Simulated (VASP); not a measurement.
# NbTeS in VASP: further runs

NbTeS is run at these levels: PBE+D3(BJ); tasks: single point.

Program: VASP 6.6.1. These are calculated values, not measurements. Logs are shortened: lines on timing, memory, paths and dates and some standing lists are left out, and cuts for length are marked.

**1. The cell of the first run**

The cell holds a slab with vacuum, 3 atoms: a = 3.347 Å, b = 3.347 Å, c = 32.000 Å, α = 90.00°, β = 90.00°, γ = 120.00°.

**2. Single point, PBE+D3(BJ)**

INCAR

```
  ALGO = Normal
  DIPOL = 0.5 0.5 0.500
  EDIFF = 1E-6
  ENCUT = 400
  GGA = PE
  GGA_COMPAT = False
  IDIPOL = 3
  ISIF = 2
  ISMEAR = 0
  IVDW = 12
  LASPH = True
  LCHARG = False
  LDIPOL = True
  LREAL = False
  LWAVE = False
  NBANDS = 20
  NELM = 120
  NELMDL = -8
  PREC = Accurate
  SIGMA = 0.1
```

KPOINTS

```
k-points
0
Gamma
  15 15 1
```

POSCAR

```
NbTeS
1.0
    3.3470000000      0.0000000000      0.0000000000
   -1.6735000000      2.8985870265      0.0000000000
    0.0000000000      0.0000000000     32.0000000000
Nb S Te
1 1 1
Direct
    0.0000000000      0.0000000000      0.5055537711
    0.3333333333      0.6666666667      0.5491338187
    0.6666666667      0.3333333333      0.4451650687
```

Potentials or basis: VASP PAW PBE potentials, release 64 (Nb_sv, S, Te).

Launch:

```bash
> cat potpaw_PBE.64/Nb_sv/POTCAR potpaw_PBE.64/S/POTCAR potpaw_PBE.64/Te/POTCAR > POTCAR
> mpirun -np 1 vasp_std > vasp.out
```

OUTCAR:

```text
EDIFF = 1E-6
   ENCUT = 400
   GGA = PE
   ISIF = 2
   ISMEAR = 0
   IVDW = 12
   LASPH = True
   LREAL = False
   NELM = 120
   NELMDL = -8
   PREC = Accurate
 IVDW          = 12

 ion  position               nearest neighbor table
   1  0.000  0.000  0.506-   2 2.38   2 2.38   2 2.38   3 2.73   3 2.73   3 2.73
   2  0.333  0.667  0.549-   1 2.38   1 2.38   1 2.38
   3  0.667  0.333  0.445-   1 2.73   1 2.73   1 2.73

  LATTYP: Found a hexagonal cell.
 ALAT       =     3.3470000000
 C/A-ratio  =     9.5608007171

  Lattice vectors:

 A1 = (   3.3470000000,   0.0000000000,   0.0000000000)
 A2 = (  -1.6735000000,   2.8985870265,   0.0000000000)
 A3 = (   0.0000000000,   0.0000000000,  32.0000000000)

Analysis of symmetry for initial positions (statically):
=====================================================================
 Subroutine PRICEL returns:
 Original cell was already a primitive cell.

 Routine SETGRP: Setting up the symmetry group for a
 hexagonal supercell.

 Subroutine GETGRP returns: Found  6 space group operations
 (whereof  6 operations were pure point group operations)
 out of a pool of 24 trial point group operations.

The static configuration has the point symmetry C_3v.

Analysis of symmetry for dynamics (positions and initial velocities):
=====================================================================
 Subroutine PRICEL returns:
 Original cell was already a primitive cell.

 Routine SETGRP: Setting up the symmetry group for a
 hexagonal supercell.

 Subroutine GETGRP returns: Found  6 space group operations
 (whereof  6 operations were pure point group operations)
 out of a pool of 24 trial point group operations.

The dynamic configuration has the point symmetry C_3v.

 Subroutine INISYM returns: Found  6 space group operations
 (whereof  6 operations are pure point group operations),
 and found     1 'primitive' translations

----------------------------------------------------------------------------------------

                                     Primitive cell

  volume of cell :     310.4503

  direct lattice vectors                    reciprocal lattice vectors
     3.347000000  0.000000000  0.000000000     0.298775022  0.172497840  0.000000000
    -1.673500000  2.898587026  0.000000000     0.000000000  0.344995679  0.000000000
     0.000000000  0.000000000 32.000000000     0.000000000  0.000000000  0.031250000

  length of vectors
     3.347000000  3.347000000 32.000000000     0.344995679  0.344995679  0.031250000

  position of ions in fractional coordinates (direct lattice)
     0.000000000  0.000000000  0.505553771
     0.333333333  0.666666667  0.549133819
     0.666666667  0.333333333  0.445165069

  ion indices of the primitive-cell ions
   primitive index   ion index
                 1           1
                 2           2
                 3           3

----------------------------------------------------------------------------------------

 KPOINTS: k-points

Automatic generation of k-mesh.
 Grid dimensions read from file:
 generate k-points for:   15   15    1

 Generating k-lattice:

  Cartesian coordinates                     Fractional coordinates (reciprocal lattice)
     0.019918335  0.011499856  0.000000000     0.066666667  0.000000000  0.000000000
     0.000000000  0.022999712  0.000000000     0.000000000  0.066666667  0.000000000
     0.000000000  0.000000000  0.031250000     0.000000000  0.000000000  1.000000000

  Length of vectors
     0.022999712  0.022999712  0.031250000

  Shift w.r.t. Gamma in fractional coordinates (k-lattice)
     0.000000000  0.000000000  0.000000000

 Subroutine IBZKPT returns following result:
 ===========================================

 Found     27 irreducible k-points:

 Following reciprocal coordinates:
            Coordinates               Weight
  0.000000  0.000000  0.000000      1.000000
  0.066667  0.000000  0.000000      6.000000
  0.133333 -0.000000  0.000000      6.000000
  0.200000 -0.000000  0.000000      6.000000
  0.266667 -0.000000  0.000000      6.000000
  0.333333 -0.000000  0.000000      6.000000
[... 16 lines left out ...]
  0.333333  0.200000  0.000000     12.000000
  0.400000  0.200000  0.000000      6.000000
 [... further k-points ...]
   k-points           NKPTS =     27   k-points in BZ     NKDIM =     27   number of bands    NBANDS=     20
   number of dos      NEDOS =    301   number of ions     NIONS =      3
   total plane-waves  NPLWV = 120960
   dimension x,y,z NGX =    24 NGY =   24 NGZ =  210
   dimension x,y,z NGXF=    48 NGYF=   48 NGZF=  420
   ions per type =               1   1   1
   NGX,Y,Z   is equivalent  to a cutoff of  11.92, 11.92, 10.91 a.u.
   NGXF,Y,Z  is equivalent  to a cutoff of  23.84, 23.84, 21.82 a.u.
 SYSTEM =  unknown system
   PREC   = accura    normal or accurate (medium, high low for compatibility)
   ISTART =      0    job   : 0-new  1-cont  2-samecut
   ICHARG =      2    charge: 1-file 2-atom 10-const
   ISPIN  =      1    spin polarized calculation?
   LNONCOLLINEAR =      F non collinear calculations
   LSORBIT =      F    spin-orbit coupling
   LASPH  =      T    aspherical Exc in radial PAW
   ENCUT  =  400.0 eV  29.40 Ry    5.42 a.u.   5.46  5.46 52.18*2*pi/ulx,y,z
   NELM   =    120;   NELMIN=  2; NELMDL= -8     # of ELM steps
   EDIFF  = 0.1E-05   stopping-criterion for ELM
   LREAL  =      F    real-space projection
   EDIFFG = 0.1E-04   stopping-criterion for IOM
   NSW    =      0    number of steps for IOM
   IBRION =     -1    ionic relax: 0-MD 1-quasi-New 2-CG
   NFREE  =      0    steps in history (QN), initial steepest desc. (CG)
   ISIF   =      2    stress and relaxation
   ISYM   =      2    0-nonsym 1-usesym 2-fastsym
   POTIM  = 0.5000    time-step for ionic-motion
   TEBEG  =    0.0;   TEEND  =   0.0 temperature during run
   PSTRESS=    0.0 pullay stress
   NELECT =      25.0000    total number of electrons
   NUPDOWN=      -1.0000    fix difference up-down
   EMIN   =  10.00;   EMAX   =-10.00  energy-range for DOS
   EFERMI =   0.00;   METHOD = LEGACY
   ISMEAR =     0;   SIGMA  =   0.10  broadening in eV -4-tet -1-fermi 0-gaus
   EFERMI_NEDOS =   21; number of points for ismear=-14 and -15
   IALGO  =     38    algorithm
   IMIX   =      4    mixing-type and parameters
     AMIX     =   0.40;   BMIX     =  1.00
     AMIX_MAG =   1.60;   BMIX_MAG =  1.00
  volume/ion in A,a.u.               =     103.48       698.34
  Fermi-wavevector in a.u.,A,eV,Ry     =   0.706953  1.335948  6.799963  0.499783
  Thomas-Fermi vector in A             =   1.792872
   LORBIT       =      0    0 simple, 1 ext, 2 COOP (PROOUT), +10 PAW based schemes
   GGA     = PE    functional components
   LHFCALC =     F    Hartree Fock is set to
   AEXX    =    0.0000 exact exchange contribution
   IVDW    =    12    specifies the selected vdW correction
   LEPSILON=     F    determine dielectric tensor
   LRPA    =     F    only Hartree local field effects (RPA)
 non-spin polarized calculation
 Gauss-broadening in eV      SIGMA  =   0.10
  energy-cutoff  :      400.00
  volume of cell :      310.45
 maximum number of plane-waves:      5757
 NGX is ok and might be reduce to    24
   NGX = 11   NGY = 11   NGZ =105

 number of electron      24.9999997 magnetization

 dipolmoment           0.000000      0.000000      0.044262 electrons x Angstroem

 Free energy of the ion-electron system (eV)
  ---------------------------------------------------
  ext. energy  EPLUGINS =         0.00000000
  ---------------------------------------------------
  free energy    TOTEN  =       -19.24577199 eV

  energy without entropy =      -19.22859928  energy(sigma->0) =      -19.23718563

 E-fermi :  -1.9565     XC(G=0):  -2.5323

 val. band max:       -1.9633774119   @ k =   0.2000   0.1333   0.0000
 cond. band min:      -1.8706114293   @ k =   0.0000   0.0000   0.0000
 fundamental gap:      0.0927659826
 Fermi energy:        -1.9564614464

 k-point     1 :       0.0000    0.0000    0.0000
  band No.  band energies     occupation
      1     -57.1828      2.00000
      2     -33.3720      2.00000
      3     -33.1745      2.00000
      4     -33.1745      2.00000
      5     -16.0329      2.00000
      6     -14.8433      2.00000
[... 12 lines left out ...]
     19       2.5880      0.00000
     20       2.7914      0.00000

 k-point     2 :       0.0667    0.0000    0.0000
  band No.  band energies     occupation
      1     -57.1812      2.00000
      2     -33.3683      2.00000
      3     -33.1915      2.00000
      4     -33.1782      2.00000
      5     -15.9701      2.00000
      6     -14.8069      2.00000
[... 12 lines left out ...]
     19       2.5274      0.00000
     20       2.8936      0.00000

 k-point     3 :       0.1333   -0.0000    0.0000
  band No.  band energies     occupation
      1     -57.1769      2.00000
      2     -33.3580      2.00000
      3     -33.2394      2.00000
      4     -33.1889      2.00000
      5     -15.7931      2.00000
      6     -14.6941      2.00000
[... 12 lines left out ...]
     19       2.7697      0.00000
     20       3.1569      0.00000

 k-point     4 :       0.2000   -0.0000    0.0000
  band No.  band energies     occupation
      1     -57.1704      2.00000
      2     -33.3446      2.00000
      3     -33.3072      2.00000
      4     -33.2045      2.00000
      5     -15.5391      2.00000
      6     -14.4913      2.00000
[... 429 lines left out ...]
 k-point    23 :       0.3333    0.2000    0.0000
  band No.  band energies     occupation
      1     -57.1454      2.00000
      2     -33.5049      2.00000
      3     -33.3366      2.00000
      4     -33.2799      2.00000
      5     -14.7530      2.00000
      6     -12.8469      2.00000
[... 12 lines left out ...]
     19       5.0370      0.00000
     20       5.3315      0.00000

 k-point    24 :       0.4000    0.2000    0.0000
  band No.  band energies     occupation
      1     -57.1442      2.00000
      2     -33.5122      2.00000
      3     -33.3452      2.00000
      4     -33.2770      2.00000
      5     -14.7216      2.00000
      6     -12.6923      2.00000
[... 12 lines left out ...]
     19       4.9771      0.00000
     20       5.5290      0.00000

 [... further k-points ...]

------------------------ aborting loop because EDIFF is reached ----------------------------------------

 vacuum level on the upper side and lower side of the slab       (xc-potential included)         0.398        -0.412

 Edisp (eV)   -1.14182

 E8    (eV) :    -0.5374

  FORCE on cell =-STRESS in cart. coord.  units (eV):
  Direction    XX          YY          ZZ          XY          YZ          ZX
  --------------------------------------------------------------------------------------
  -------------------------------------------------------------------------------------
  Total       4.81502     4.81502     4.16339     0.00000     0.00000     0.00000
  in kB      24.84945    24.84945    21.48652     0.00000     0.00000     0.00000
  external pressure =       23.73 kB  Pullay stress =        0.00 kB

 VOLUME and BASIS-vectors are now :
 -----------------------------------------------------------------------------
  energy-cutoff  :      400.00
  volume of cell :      310.45
      direct lattice vectors                 reciprocal lattice vectors
     3.347000000  0.000000000  0.000000000     0.298775022  0.172497840  0.000000000
    -1.673500000  2.898587026  0.000000000     0.000000000  0.344995679  0.000000000
     0.000000000  0.000000000 32.000000000     0.000000000  0.000000000  0.031250000

 POSITION                                       TOTAL-FORCE (eV/Angst)
 -----------------------------------------------------------------------------------
      0.00000      0.00000     16.17772        -0.000000      0.000000     -0.127129
     -0.00000      1.93239     17.57228        -0.000000     -0.000000      1.356357
      1.67350      0.96620     14.24528         0.000000     -0.000000     -1.229228
 -----------------------------------------------------------------------------------
    total drift:                               -0.000000     -0.000000      0.000240

  FREE ENERGIE OF THE ION-ELECTRON SYSTEM (eV)
  ---------------------------------------------------
  free  energy   TOTEN  =       -20.3875876817 eV

  energy  without entropy=      -20.3704149707  energy(sigma->0) =      -20.37900133

 vacuum level on the upper side and lower side of the slab         3.121         2.295
```

Run time: 2.7 min. Hardware: 1 thread of Intel Xeon 8481C, shared host; peak memory 0.43 GiB.

What came out:

- Free energy: -20.3876 eV
- Largest force: 1.356 eV/Å
- Band gap on the k mesh: zero (an odd number of electrons rules out a gap without spin polarisation)
- Dispersion energy per atom: -0.381 eV

Forces on the atoms (eV/Å):
```
Nb   0.000  0.000 -0.127
S    0.000  0.000  1.356
Te   0.000  0.000 -1.229
```

Caveat: spin-orbit coupling is left out, which moves the levels of the heavy elements; an odd number of electrons without spin polarisation forces a metal; a magnetic or distorted state may lie lower.

**3. Single point, PBE+D3(BJ)**

This run uses another cell than the first one.

INCAR

```
  ALGO = Normal
  DIPOL = 0.5 0.5 0.500
  EDIFF = 1E-6
  ENCUT = 400
  GGA = PE
  GGA_COMPAT = F
  IDIPOL = 3
  ISIF = 2
  ISMEAR = 0
  IVDW = 12
  LASPH = T
  LCHARG = T
  LDIPOL = T
  LELF = T
  LREAL = F
  LVACPOTAV = T
  LVHAR = T
  LWAVE = F
  NBANDS = 20
  NELM = 120
  NELMDL = -8
  PREC = Accurate
  SIGMA = 0.1
```

KPOINTS is that of step 2.

POSCAR

```
NbTeS
1.0
    3.5330000000      0.0000000000      0.0000000000
   -1.7665000000      3.0596677516      0.0000000000
    0.0000000000      0.0000000000     32.0000000000
Nb S Te
1 1 1
Direct
    0.0000000000      0.0000000000      0.5055537711
    0.3333333333      0.6666666667      0.5491338187
    0.6666666667      0.3333333333      0.4451650687
```

Potentials or basis: VASP PAW PBE potentials, release 64 (Nb_sv, S, Te).

Launch:

```bash
> cat potpaw_PBE.64/Nb_sv/POTCAR potpaw_PBE.64/S/POTCAR potpaw_PBE.64/Te/POTCAR > POTCAR
> mpirun -np 1 vasp_std > vasp.out
```

It took 4.4 min on 1 thread of Intel Xeon 8481C, shared host; peak memory 0.41 GiB.

It converged, with:

| Property | Result |
| --- | --- |
| Free energy | -20.6006 eV |
| Largest force | 0.157 eV/Å |
| Band gap on the k mesh | zero (an odd number of electrons rules out a gap without spin polarisation) |
| Dispersion energy per atom | -0.341 eV |

Forces on the atoms (eV/Å):
```
Nb   0.000  0.000  0.130
S    0.000  0.000  0.027
Te   0.000  0.000 -0.157
```

Levels at points of the mesh, in eV from the Fermi level:
| k point | band 10 | band 11 | band 12 | band 13 | band 14 | band 15 |
| --- | --- | --- | --- | --- | --- | --- |
| (0.00, 0.00, 0.00) | -2.59 | -0.06 | -0.06 | 0.45 | 0.67 | 0.67 |

Caveat: spin-orbit coupling is left out, which moves the levels of the heavy elements; an odd number of electrons without spin polarisation forces a metal; a magnetic or distorted state may lie lower.

The gap in the log of VASP goes by the Fermi energy; the results here count the filled bands.